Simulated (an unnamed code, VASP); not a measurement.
Ti: VASP beside the unnamed code

Contents of INCAR:

```
PREC = Accurate
ENCUT = 520
EDIFF = 1E-7
ISMEAR = 0
SIGMA = 0.15
LREAL = F
LASPH = T
NELM = 80
ALGO = Fast
ISIF = 2
LWAVE = F
LCHARG = T
GGA = PS
LELF = T
LVHAR = T
NBANDS = 19
```

The input KPOINTS:

```
regular mesh
0
Gamma
  24 24 24
```

The input POSCAR:

```
Ti
1.0
    0.0000000000     -2.0279211515     -2.0279211515
   -2.0279211515      0.0000000000     -2.0279211515
    2.0279211515      2.0279211515     -4.0558423031
Ti
2
Direct
    0.5160144060      0.5160144060      0.4519567820
   -0.0160144060     -0.0160144060      0.0480432180
```

Input for the unnamed code:

```yaml
crystal:
  lattice:
    - [0.0, -2.0279211515, -2.0279211515]
    - [-2.0279211515, 0.0, -2.0279211515]
    - [2.0279211515, 2.0279211515, -4.0558423031]
  atoms:
    - { symbol: Ti, position: [0.516014406, 0.516014406, 0.451956782] }
    - { symbol: Ti, position: [-0.016014406, -0.016014406, 0.048043218] }
basis:
  ecutwfc: 420
kpoints:
  mp_grid: { grid: [24, 24, 24] }
hamiltonian:
  xc: pbesol
scf:
  occupations: { method: gaussian, width: 0.15 }
output:
  forces: true
  stress: true
  eigenvalues: true
```

Change from the starting cell: mode 6 (178.2 1/cm) frozen in, largest displacement +0.225 Å.

Alike in both runs: task single point; functional PBEsol; k mesh 24 × 24 × 24; occupations gaussian, width 0.15 eV; no spin polarisation.

```csv
,VASP,unnamed code
version,VASP 6.6.1,unnamed code
potentials or method,"VASP PAW PBE potentials, release 64 (Ti_sv)","scalar-relativistic, plane waves, PAW"
plane-wave cutoff (eV),520,420
valence electrons in the cell,24,24
```

The unnamed code gave:

- gap on the k mesh at the Fermi level (eV): none
- pressure (GPa): 9.6
- traceless stress, the component that is largest in VASP (GPa): 2.62
- rms of the force components (eV/Å): 1.746

**Question.** What did VASP give for the same quantities?

**Answer.** gap on the k mesh at the Fermi level (eV): none; pressure (GPa): 9.3; traceless stress, the component that is largest in VASP (GPa): 2.67; rms of the force components (eV/Å): 1.737.

VASP's potentials were made for PBE, not for PBEsol. Atom by atom the forces differ by 0.010 eV/Å (rms over components). A gap of «none» marks a metal or a gap that the smearing closes.

Run times:

|  | VASP | unnamed code |
| --- | --- | --- |
| wall time | not given | 6.7 s |
| run on | 1 core | 2 threads |
| processor | virtual AMD Turin | AMD EPYC 9R45 (Zen 5) |
| launch command | `mpirun -np 1 vasp_std > vasp.out` | `dft run input.yaml --threads 2 --pin off --max-ram 5120MiB --backend cpu --events-out ev --progress --plain --runs-dir out` |

Each time is that of a single run on a shared host, so it is rough. A run may also have computed things that aren't shown. The unnamed code was a development build.
